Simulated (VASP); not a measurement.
# GaP in VASP: settings compared

The runs below take GaP through relaxation of cell and atoms, single point, with PBE, PBEsol, LDA.

Program: VASP 6.6.1. These are calculated values, not measurements. Logs are shortened: lines on timing, memory, paths and dates and some standing lists are left out, and cuts for length are marked.

**What was measured.**

From “Stacking defects in GaP nanowires: Electronic structure and optical properties”, 2018, arxiv:1810.01194, for a bulk crystal of GaP at 10 K: band gap 2.34 eV (indirect).

The results are compared with them further down.

## Step 1: The cell of the first run

The structure is cubic, space group F-43m (No. 216). Conventional cell: a = 5.451 Å, b = 5.451 Å, c = 5.451 Å, α = 90.00°, β = 90.00°, γ = 90.00°. Ga (site symmetry -43m) has 4 P at 2.36 Å within 3.1 Å. P (site symmetry -43m) has 4 Ga at 2.36 Å within 3.1 Å.

## Step 2: Relaxation of cell and atoms, PBE, non-collinear spin, zero start, spin-orbit coupling

File POSCAR:

```
GaP
1.0
    0.0000000000      2.7252500000      2.7252500000
    2.7252500000      0.0000000000      2.7252500000
    2.7252500000      2.7252500000      0.0000000000
Ga P
1 1
Direct
    0.0000000000      0.0000000000      0.0000000000
    0.7500000000      0.7500000000      0.7500000000
```

File INCAR.step1:

```
GGA = PE
LSORBIT = T
MAGMOM = 0 0 0 0 0 0
LORBIT = 11
ISMEAR = 0
SIGMA = 0.03
LWAVE = F
LCHARG = F
NSW = 80
PREC = Accurate
LASPH = T
LREAL = F
ALGO = Normal
EDIFF = 1E-7
NELM = 200
GGA_COMPAT = F
IBRION = 2
ISIF = 3
EDIFFG = -0.002
NELMIN = 4
ENCUT = 750
EFERMI = MIDGAP
KPAR = 4
POTIM = 0.5
```

File INCAR.step4:

```
GGA = PE
LSORBIT = T
MAGMOM = 0 0 0 0 0 0
LORBIT = 11
ISMEAR = 0
SIGMA = 0.03
LWAVE = F
LCHARG = F
PREC = Accurate
LASPH = T
LREAL = F
ALGO = Normal
EDIFF = 1E-7
NELM = 200
GGA_COMPAT = F
ISIF = 2
ENCUT = 750
EFERMI = MIDGAP
KPAR = 4
```

File KPOINTS:

```
Automatic mesh
0
Gamma
  9 9 9
  0 0 0
```

Potentials or basis: VASP PAW PBE potentials, release 64 (Ga_d, P).

On the command line:

```sh
$ cat potpaw_PBE.64/Ga_d/POTCAR potpaw_PBE.64/P/POTCAR > POTCAR
$ cp INCAR.step1 INCAR
$ cp POSCAR.step1 POSCAR
$ mpirun -np 4 vasp_ncl > vasp.out
$ cp CONTCAR POSCAR
$ mpirun -np 4 vasp_ncl > vasp.out
$ cp CONTCAR POSCAR
$ mpirun -np 4 vasp_ncl > vasp.out
$ cp CONTCAR POSCAR
$ cp INCAR.step4 INCAR
$ mpirun -np 4 vasp_ncl > vasp.out
```

OUTCAR:

```text
GGA = PE
   LSORBIT = T
   LORBIT = 11
   ISMEAR = 0
   PREC = Accurate
   LASPH = T
   LREAL = F
   EDIFF = 1E-7
   NELM = 200
   ISIF = 2
   ENCUT = 750
   EFERMI = MIDGAP

 ion  position               nearest neighbor table
   1  0.000  0.000  0.000-   2 2.38   2 2.38   2 2.38   2 2.38
   2  0.750  0.750  0.750-   1 2.38   1 2.38   1 2.38   1 2.38

  LATTYP: Found a face centered cubic cell.
 ALAT       =     5.5058326589

  Lattice vectors:

 A1 = (   0.0000000000,   2.7529163295,   2.7529163295)
 A2 = (   2.7529163295,   0.0000000000,   2.7529163295)
 A3 = (   2.7529163295,   2.7529163295,   0.0000000000)

Analysis of symmetry for initial positions (statically):
=====================================================================
 Subroutine PRICEL returns:
 Original cell was already a primitive cell.

 Routine SETGRP: Setting up the symmetry group for a
 face centered cubic supercell.

 Subroutine GETGRP returns: Found 24 space group operations
 (whereof 24 operations were pure point group operations)
 out of a pool of 48 trial point group operations.

The static configuration has the point symmetry T_d .

Analysis of symmetry for dynamics (positions and initial velocities):
=====================================================================
 Subroutine PRICEL returns:
 Original cell was already a primitive cell.

 Routine SETGRP: Setting up the symmetry group for a
 face centered cubic supercell.

 Subroutine GETGRP returns: Found 24 space group operations
 (whereof 24 operations were pure point group operations)
 out of a pool of 48 trial point group operations.

The dynamic configuration has the point symmetry T_d .

Analysis of structural, dynamic, and magnetic symmetry:
=====================================================================
 Subroutine PRICEL returns:
 Original cell was already a primitive cell.

 Routine SETGRP: Setting up the symmetry group for a
 face centered cubic supercell.

 Subroutine GETGRP returns: Found 24 space group operations
 (whereof 24 operations were pure point group operations)
 out of a pool of 48 trial point group operations.

The overall configuration has the point symmetry T_d .

 Subroutine INISYM returns: Found 24 space group operations
 (whereof 24 operations are pure point group operations),
 and found     1 'primitive' translations

----------------------------------------------------------------------------------------

                                     Primitive cell

  volume of cell :      41.7262

  direct lattice vectors                    reciprocal lattice vectors
     0.000000000  2.752916329  2.752916329    -0.181625571  0.181625571  0.181625571
     2.752916329  0.000000000  2.752916329     0.181625571 -0.181625571  0.181625571
     2.752916329  2.752916329  0.000000000     0.181625571  0.181625571 -0.181625571

  length of vectors
     3.893211609  3.893211609  3.893211609     0.314584717  0.314584717  0.314584717

  position of ions in fractional coordinates (direct lattice)
     0.000000000  0.000000000  0.000000000
     0.750000000  0.750000000  0.750000000

  ion indices of the primitive-cell ions
   primitive index   ion index
                 1           1
                 2           2

----------------------------------------------------------------------------------------

 KPOINTS: Automatic mesh

Automatic generation of k-mesh.
[... 82 lines left out ...]
   EFERMI =   0.00;   METHOD = MIDGAP
   ISMEAR =     0;   SIGMA  =   0.03  broadening in eV -4-tet -1-fermi 0-gaus
   EFERMI_NEDOS =   21; number of points for ismear=-14 and -15
   IALGO  =     38    algorithm
   IMIX   =      4    mixing-type and parameters
     AMIX     =   0.40;   BMIX     =  1.00
     AMIX_MAG =   1.60;   BMIX_MAG =  1.00
  volume/ion in A,a.u.               =      20.86       140.79
  Fermi-wavevector in a.u.,A,eV,Ry     =   1.236980  2.337553 20.818538  1.530119
  Thomas-Fermi vector in A             =   2.371566
   LORBIT       =     11    0 simple, 1 ext, 2 COOP (PROOUT), +10 PAW based schemes
   GGA     = PE    functional components
   LHFCALC =     F    Hartree Fock is set to
   AEXX    =    0.0000 exact exchange contribution
   IVDW    =     0    specifies the selected vdW correction
   LEPSILON=     F    determine dielectric tensor
   LRPA    =     F    only Hartree local field effects (RPA)

   CSHIFT  =0.1000    complex shift for real part using Kramers Kronig

   OMEGAMAX=  -1.0    maximum frequency
 Gauss-broadening in eV      SIGMA  =   0.03
  energy-cutoff  :      750.00
  volume of cell :       41.73
 maximum number of plane-waves:      3928
   NGX = 17   NGY = 17   NGZ = 17

 number of electron      18.0000000 magnetization       0.0000000      0.0000000      0.0000000

 number of electron      18.0000003 magnetization      -0.0000000     -0.0000000     -0.0000000

 number of electron      18.0000003 magnetization      -0.0000000      0.0000000      0.0000000

 number of electron      18.0000003 magnetization       0.0000000     -0.0000000     -0.0000000

 Free energy of the ion-electron system (eV)
  ---------------------------------------------------
  ext. energy  EPLUGINS =         0.00000000
  ---------------------------------------------------
  free energy    TOTEN  =        -9.13318802 eV

  energy without entropy =       -9.13318802  energy(sigma->0) =       -9.13318802

 E-fermi :   5.1490     XC(G=0):  -9.6957

 val. band max:        4.3739897655   @ k =   0.0000   0.0000   0.0000
 cond. band min:       5.9240556312   @ k =   0.0000   0.0000   0.0000
 fundamental gap:      1.5500658658
 Fermi energy:         5.1490226983

 k-point     1 :       0.0000    0.0000    0.0000
  band No.  band energies     occupation
      1     -10.3968      1.00000
      2     -10.3968      1.00000
      3     -10.3968      1.00000
      4     -10.3968      1.00000
      5      -9.9756      1.00000
      6      -9.9756      1.00000
[... 685 lines left out ...]
     25      10.6009      0.00000
     26      10.6009      0.00000

 [... further k-points ...]

------------------------ aborting loop because EDIFF is reached ----------------------------------------

  FORCE on cell =-STRESS in cart. coord.  units (eV):
  Direction    XX          YY          ZZ          XY          YZ          ZX
  --------------------------------------------------------------------------------------
  -------------------------------------------------------------------------------------
  Total        0.0024886      0.0024886      0.0024886      0.0000000      0.0000000      0.0000000
  in kB        0.0955545      0.0955545      0.0955545      0.0000000      0.0000000      0.0000000
  external PRESSURE =       0.0955545 kB  Pullay stress =       0.0000000 kB

 VOLUME and BASIS-vectors are now :
 -----------------------------------------------------------------------------
  energy-cutoff  :      750.00
  volume of cell :       41.73
      direct lattice vectors                 reciprocal lattice vectors
     0.000000000  2.752916329  2.752916329    -0.181625571  0.181625571  0.181625571
     2.752916329  0.000000000  2.752916329     0.181625571 -0.181625571  0.181625571
     2.752916329  2.752916329  0.000000000     0.181625571  0.181625571 -0.181625571

 POSITION                                       TOTAL-FORCE (eV/Angst)
 -----------------------------------------------------------------------------------
      0.00000      0.00000      0.00000         0.000000      0.000000     -0.000000
      4.12937      4.12937      4.12937        -0.000000     -0.000000      0.000000
 -----------------------------------------------------------------------------------
    total drift:                               -0.000000     -0.000000     -0.000000

  FREE ENERGIE OF THE ION-ELECTRON SYSTEM (eV)
  ---------------------------------------------------
  free  energy   TOTEN  =        -9.1331880219 eV

  energy  without entropy=       -9.1331880219  energy(sigma->0) =       -9.13318802

 Spin-Orbit-Coupling matrix elements

 Ion:    1  E_soc:     -0.0115053
 l=   1
     0.0000000    -0.0010695    -0.0010695
    -0.0010695     0.0000000    -0.0010695
    -0.0010695    -0.0010695     0.0000000
 l=   2
     0.0000000    -0.0001725     0.0000000    -0.0001725    -0.0006756
    -0.0001725     0.0000000    -0.0005067    -0.0001725    -0.0001689
     0.0000000    -0.0005067     0.0000000    -0.0005067     0.0000000
    -0.0001725    -0.0001725    -0.0005067     0.0000000    -0.0001689
    -0.0006756    -0.0001689     0.0000000    -0.0001689     0.0000000
 l=   3
     0.0000000     0.0000000     0.0000000     0.0000000     0.0000000     0.0000000     0.0000000
     0.0000000     0.0000000     0.0000000     0.0000000     0.0000000     0.0000000     0.0000000
     0.0000000     0.0000000     0.0000000     0.0000000     0.0000000     0.0000000     0.0000000
     0.0000000     0.0000000     0.0000000     0.0000000     0.0000000     0.0000000     0.0000000
     0.0000000     0.0000000     0.0000000     0.0000000     0.0000000     0.0000000     0.0000000
     0.0000000     0.0000000     0.0000000     0.0000000     0.0000000     0.0000000     0.0000000
     0.0000000     0.0000000     0.0000000     0.0000000     0.0000000     0.0000000     0.0000000

 Ion:    2  E_soc:     -0.0009008
 l=   1
     0.0000000    -0.0001501    -0.0001501
    -0.0001501     0.0000000    -0.0001501
    -0.0001501    -0.0001501     0.0000000
 l=   2
     0.0000000     0.0000000     0.0000000     0.0000000     0.0000000
     0.0000000     0.0000000     0.0000000     0.0000000     0.0000000
     0.0000000     0.0000000     0.0000000     0.0000000     0.0000000
     0.0000000     0.0000000     0.0000000     0.0000000     0.0000000
     0.0000000     0.0000000     0.0000000     0.0000000     0.0000000
 l=   3
     0.0000000     0.0000000     0.0000000     0.0000000     0.0000000     0.0000000     0.0000000
     0.0000000     0.0000000     0.0000000     0.0000000     0.0000000     0.0000000     0.0000000
     0.0000000     0.0000000     0.0000000     0.0000000     0.0000000     0.0000000     0.0000000
     0.0000000     0.0000000     0.0000000     0.0000000     0.0000000     0.0000000     0.0000000
     0.0000000     0.0000000     0.0000000     0.0000000     0.0000000     0.0000000     0.0000000
     0.0000000     0.0000000     0.0000000     0.0000000     0.0000000     0.0000000     0.0000000
     0.0000000     0.0000000     0.0000000     0.0000000     0.0000000     0.0000000     0.0000000

 total charge

# of ion       s       p       d       tot
------------------------------------------
    1        0.860   0.816  10.006  11.682
    2        1.023   1.505   0.000   2.528
--------------------------------------------------
tot          1.882   2.321  10.006  14.210

 magnetization (x)

# of ion       s       p       d       tot
------------------------------------------
    1        0.000  -0.000   0.000   0.000
    2       -0.000   0.000   0.000   0.000
--------------------------------------------------
tot          0.000   0.000   0.000   0.000

 magnetization (y)

# of ion       s       p       d       tot
------------------------------------------
    1        0.000   0.000   0.000   0.000
    2        0.000   0.000   0.000   0.000
--------------------------------------------------
tot          0.000   0.000   0.000   0.000

 magnetization (z)

# of ion       s       p       d       tot
------------------------------------------
    1       -0.000   0.000   0.000   0.000
    2       -0.000   0.000   0.000  -0.000
--------------------------------------------------
tot         -0.000   0.000   0.000   0.000
```

Wall time 5.7 min (4 MPI ranks of Intel Xeon 6975P-C (Granite Rapids), shared host); peak memory 0.52 GiB.

Results:

* Free energy: -9.1332 eV
* Relaxed volume: 20.86 Å³/atom
* Relaxed cell: a = 3.893 Å, b = 3.893 Å, c = 3.893 Å, α = 60.00°, β = 60.00°, γ = 60.00°
* Space group after relaxing (to 0.1 Å): F-43m (No. 216)
* Energy gained by relaxing: 4.7 meV/atom
* Ionic steps: 10
* Pressure after relaxing: 0.0 GPa
* Net moment: 0.00 μB per cell
* Valence electrons inside the program's atomic spheres: Ga 11.68; P 2.53

Step by step:
```csv
step,energy change (eV),largest force (eV/Å),pressure (GPa),volume (Å³)
1,0.0000,0.0000,2.48,40.48
2,-0.0072,0.0000,-1.07,42.34
3,-0.0093,0.0000,0.02,41.72
4,-0.0093,0.0000,-0.05,41.75
5,-0.0093,0.0000,0.04,41.71
6,-0.0093,0.0000,0.00,41.72
7,-0.0094,0.0000,0.02,41.72
8,-0.0094,0.0000,-0.03,41.74
9,-0.0094,0.0000,0.01,41.73
10,-0.0094,0.0000,0.01,41.73
```

Final structure:
```xyz
2
Lattice="0.0000 2.7529 2.7529 2.7529 0.0000 2.7529 2.7529 2.7529 0.0000" Properties=species:S:1:pos:R:3 pbc="T T T"
Ga    0.0000    0.0000    0.0000
P     4.1294    4.1294    4.1294
```

Moments on the atoms (μB; x, y, z):
```
Ga  0.00 0.00 0.00
P   0.00 0.00 0.00
```

PBE usually gives volumes a little too large and moduli too small. Zero-point motion and thermal expansion aren't in these numbers.

## Step 3: Single point, PBE (atoms moved at random)

File INCAR:

```
SYSTEM = GaP
ALGO = Normal ; EDIFF = 1E-7
ENCUT = 450 ; ISIF = 2
ISMEAR = 0 ; LASPH = .True.
LCHARG = .False. ; LREAL = .False.
LWAVE = .False. ; NELM = 100
PREC = Accurate ; SIGMA = 0.02
```

File KPOINTS:

```
k-points
0
Gamma
  7 7 7
```

File POSCAR:

```
GaP
1.0
    0.0000000000      2.7252500000      2.7252500000
    2.7252500000      0.0000000000      2.7252500000
    2.7252500000      2.7252500000      0.0000000000
Ga P
1 1
Direct
   -0.0072580000      0.0042610000      0.0006400000
    0.7428600000      0.7497580000      0.7530010000
```

Potentials or basis: VASP PAW PBE potentials, release 64 (Ga_d, P).

On the command line:

```sh
$ cat potpaw_PBE.64/Ga_d/POTCAR potpaw_PBE.64/P/POTCAR > POTCAR
$ mpirun -np 1 vasp_std > vasp.out
```

OUTCAR:

```text
SYSTEM = GaP
   EDIFF = 1E-7
   ENCUT = 450
   ISIF = 2
   ISMEAR = 0
   LASPH = .True.
   LREAL = .False.
   NELM = 100
   PREC = Accurate

 Found    172 irreducible k-points:

 Following reciprocal coordinates:
            Coordinates               Weight
  0.000000  0.000000  0.000000      1.000000
  0.142857  0.000000  0.000000      2.000000
  0.000000  0.142857  0.000000      2.000000
  0.000000  0.000000  0.142857      2.000000
  0.142857  0.142857  0.142857      2.000000
  0.285714  0.000000  0.000000      2.000000
   k-points           NKPTS =    172   k-points in BZ     NKDIM =    172   number of bands    NBANDS=     13
   number of dos      NEDOS =    301   number of ions     NIONS =      2
   total plane-waves  NPLWV =  21952
   dimension x,y,z NGX =    28 NGY =   28 NGZ =   28
   dimension x,y,z NGXF=    56 NGYF=   56 NGZF=   56
   ions per type =               1   1
   NGX,Y,Z   is equivalent  to a cutoff of  12.08, 12.08, 12.08 a.u.
   NGXF,Y,Z  is equivalent  to a cutoff of  24.16, 24.16, 24.16 a.u.
 SYSTEM =  GaP
   PREC   = accura    normal or accurate (medium, high low for compatibility)
   ISTART =      0    job   : 0-new  1-cont  2-samecut
   ICHARG =      2    charge: 1-file 2-atom 10-const
   ISPIN  =      1    spin polarized calculation?
   LNONCOLLINEAR =      F non collinear calculations
   LSORBIT =      F    spin-orbit coupling
   LASPH  =      T    aspherical Exc in radial PAW
[... 75 lines left out ...]
     11       8.5220      0.00000
     12       8.5339      0.00000
     13       8.5722      0.00000
[... 66 lines left out ...]
  band No.  band energies     occupation
      1      -9.9527      2.00000
      2      -9.8839      2.00000
      3      -9.8815      2.00000
      4      -9.7983      2.00000
      5      -9.7982      2.00000
      6      -6.8448      2.00000
      7       0.1827      2.00000
      8       3.8409      2.00000
      9       3.9165      2.00000
     10       6.6911      0.00000
     11       9.4089      0.00000
     12       9.5044      0.00000
     13      11.5768      0.00000

 [... further k-points ...]

------------------------ aborting loop because EDIFF is reached ----------------------------------------

  FORCE on cell =-STRESS in cart. coord.  units (eV):
  Direction    XX          YY          ZZ          XY          YZ          ZX
  --------------------------------------------------------------------------------------
  -------------------------------------------------------------------------------------
  Total        0.6095059      0.6094687      0.6082635     -0.0933303     -0.0471649      0.0540395
  in kB       24.1234533     24.1219797     24.0742805     -3.6938919     -1.8667238      2.1388134
  external PRESSURE =      24.1065712 kB  Pullay stress =       0.0000000 kB

 VOLUME and BASIS-vectors are now :
 -----------------------------------------------------------------------------
  energy-cutoff  :      450.00
  volume of cell :       40.48
      direct lattice vectors                 reciprocal lattice vectors
     0.000000000  2.725250000  2.725250000    -0.183469406  0.183469406  0.183469406
     2.725250000  0.000000000  2.725250000     0.183469406 -0.183469406  0.183469406
     2.725250000  2.725250000  0.000000000     0.183469406  0.183469406 -0.183469406

 POSITION                                       TOTAL-FORCE (eV/Angst)
 -----------------------------------------------------------------------------------
      0.01336      2.70721      2.71708        -0.061238      0.070156     -0.120879
      4.09539      4.07660      4.06776         0.061238     -0.070156      0.120879
 -----------------------------------------------------------------------------------
    total drift:                               -0.000460      0.000579      0.000276

  FREE ENERGIE OF THE ION-ELECTRON SYSTEM (eV)
  ---------------------------------------------------
  free  energy   TOTEN  =        -9.1107012141 eV

  energy  without entropy=       -9.1107012141  energy(sigma->0) =       -9.11070121
```

Run time: 79 s. Hardware: 1 thread of Intel Xeon Platinum 8488C (Sapphire Rapids), shared host; peak memory 0.21 GiB.

Results:

```yaml
Free_energy: -9.1107 eV
Pressure: 2.4 GPa
Largest_force: 0.153 eV/Å
Band_gap_on_the_k_mesh: 1.55 eV (least direct gap 1.79 eV)
```

Forces on the atoms (eV/Å):
```
Ga  -0.061  0.070 -0.121
P    0.061 -0.070  0.121
```

Caveat: the cell differs from its parent crystal (atoms moved at random); an odd mesh through Γ misses points on the zone boundary, where band edges can lie.

(Continued in part 2 of 2.)
